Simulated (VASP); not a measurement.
The system is Te.

```xyz
3
Lattice="5.4621 0.0000 0.0000 -2.7310 4.7303 0.0000 0.0000 0.0000 3.3483" Properties=species:S:1:pos:R:3 pbc="T T T"
Te    0.0000    0.0000    0.0000
Te    0.0000    3.1535    1.6741
Te    2.7310    1.5768    1.6741
```

This isn't the form of Te at room conditions, which is trigonal, of chains.

```yaml
Program: VASP 6.6.1
Task: relaxation of cell and atoms
Functional: revPBE
Potentials_or_basis: VASP PAW PBE potentials, release 64 (Te)
Cutoff: 500 eV
k_mesh: 7 × 7 × 9
Occupations: fermi-dirac, width 0.1 eV
Spin: no spin polarisation
```

At the start: pressure 1.1 GPa; volume 28.84 Å³/atom.

Where does the relaxation end?

Over 10 steps the energy falls by 4.0 meV/atom and the volume is 29.53 Å³/atom (+2.4 %); space group P6/mmm (No. 191, to 0.1 Å) before and after.

Step by step:
```tsv
step	energy change (eV)	largest force (eV/Å)	pressure (GPa)	volume (Å³)
1	0.0000	0.0000	1.11	86.51
2	-0.0060	0.0000	-0.36	89.04
3	-0.0066	0.0000	-0.02	88.42
4	-0.0071	0.0000	-0.02	88.42
5	-0.0089	0.0000	-0.02	88.43
6	-0.0118	0.0000	0.06	88.44
7	-0.0118	0.0000	0.11	88.43
8	-0.0119	0.0000	0.08	88.43
9	-0.0116	0.0000	-0.22	89.01
10	-0.0119	0.0000	0.01	88.58
```

Final structure:
```
CELL_PARAMETERS angstrom
5.57945 0.00000 0.00000
-2.78973 4.83195 0.00000
0.00000 0.00000 3.28568
ATOMIC_POSITIONS crystal
Te 0.00000 0.00000 0.00000
Te 0.33333 0.66667 0.50000
Te 0.66667 0.33333 0.50000
```

Caveat: the PAW data sets were made with another functional, which shifts forces and pressure a little.

The revPBE cell relaxation behind this (3 atoms in its input) took 3 min (wall time) on one MPI rank of Intel Xeon (Emerald Rapids). Command: `mpirun -np 1 vasp_std > vasp.out`. The host was shared, so the time is rough.
